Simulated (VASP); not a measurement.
Input of a VASP 6.6.1 run:

INCAR

```
PREC = Accurate
ENCUT = 520
EDIFF = 1E-6
ISMEAR = 0
SIGMA = 0.1
LREAL = False
LASPH = True
NELM = 60
ALGO = Fast
ISIF = 2
LWAVE = False
LCHARG = True
GGA = PE
LELF = True
LVHAR = True
NBANDS = 28
```

KPOINTS

```
Automatic mesh
0
Gamma
  16 16 16
```

Contents of POSCAR:

```
Sn2Ge
1.0
   -1.7789416030      1.7789416030      5.9035448904
    1.7789416030     -1.7789416030      5.9035448904
    1.7789416030      1.7789416030     -5.9035448904
Sn Ge
2 1
Direct
    0.6509693593      0.6509693593      0.0000000000
    0.3490306407      0.3490306407      0.0000000000
    0.0000000000      0.0000000000      0.0000000000
```

Potentials or basis: VASP PAW PBE potentials, release 64 (Sn_d, Ge_d).

Command:

```bash
$ cat potpaw_PBE.64/Sn_d/POTCAR potpaw_PBE.64/Ge_d/POTCAR > POTCAR
$ mpirun -np 1 vasp_std > vasp.out
```

(1) What does it give for the band gap on the k mesh?

(2) Estimate the pressure.

## Answers

(1) zero (bands 21 and 22 overlap by 4.22 eV).

(2) 0.0 GPa.

Caveat: spin-orbit coupling is left out, which moves the levels of the heavy elements.

Run time: the PBE single point behind this (3 atoms in its input) took 40 min of wall time on one MPI rank of virtual AMD Turin. The host was shared with other jobs.
